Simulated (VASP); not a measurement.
**Si: single point with r2SCAN**

Crystal: Si.

```
Si
1.0
     3.83191    0.00000    0.00000
    -1.91595    3.31853    0.00000
     0.00000    0.00000    6.34182
Si
4
Cartesian
  -0.1500 2.2124 0.4001
  1.9160 1.1062 3.5710
  0.0000 2.2124 2.7708
  1.9160 1.1062 5.9417
```

This cell differs from its parent crystal: atom 1 (Si) moved by (-0.150, +0.000) A along x and z.

* Program: VASP 6.6.1
* Task: single point
* Functional: r2SCAN
* Potentials or basis: VASP PAW PBE potentials, release 64 (Si)
* Cutoff: 520 eV
* k mesh: 12 × 12 × 4
* Occupations: gaussian, width 0.05 eV
* Spin: no spin polarisation

```
Pressure               : 0.2 GPa
Largest force          : 2.052 eV/Å
Band gap on the k mesh : 0.10 eV (least direct gap 0.97 eV)
```

Forces in eV/Å, atoms in the order of the input:
```
Si   2.014  0.315  0.235
Si   0.026  0.003  0.001
Si  -0.122 -0.005 -0.029
Si  -1.917 -0.313 -0.208
```

Stress tensor (GPa, compression positive):
```
 0.56  2.39  1.96
 2.39  0.18  0.41
 1.96  0.41 -0.17
```

Levels at points of the mesh, in eV from the valence-band top:
```
           k point  band 4  band 5  band 6  band 7  band 8  band 9  band 10  band 11  band 12  band 13
(0.00, 0.00, 0.00)   -2.28   -1.77   -0.87   -0.55    0.00    0.97     1.50     1.98     2.17     3.66
(0.50, 0.00, 0.00)   -6.91   -5.15   -3.67   -3.51   -1.79    0.33     2.37     2.99     3.05     4.54
(0.00, 0.50, 0.00)   -6.61   -5.26   -3.61   -3.45   -1.88    0.18     2.17     2.86     2.98     4.40
(0.50, 0.50, 0.00)   -6.32   -5.33   -3.71   -3.31   -2.03    0.10     2.11     2.62     2.95     4.24
(0.00, 0.00, 0.50)   -4.79   -1.85   -1.37   -1.36   -0.81    1.70     1.77     2.28     2.82     2.82
(0.50, 0.00, 0.50)   -7.93   -3.00   -2.96   -2.90   -2.66    0.65     0.80     1.38     1.68     5.64
(0.00, 0.50, 0.50)   -7.94   -3.22   -3.03   -2.88   -2.62    0.70     0.76     1.45     1.52     5.60
(0.50, 0.50, 0.50)   -7.49   -3.25   -3.04   -2.96   -2.90    0.67     0.82     1.36     1.68     5.56
```

Run time: 16 min on 1 thread of Oxide Virtual Turin-like Processor, on a shared host, peak memory 0.35 GiB.

Caveat: the cell differs from its parent crystal (atom 1 (Si) moved by (-0.150, +0.000) A along x and z); the PAW data sets were made with another functional, which shifts forces and pressure a little. A k mesh can miss the band edges.
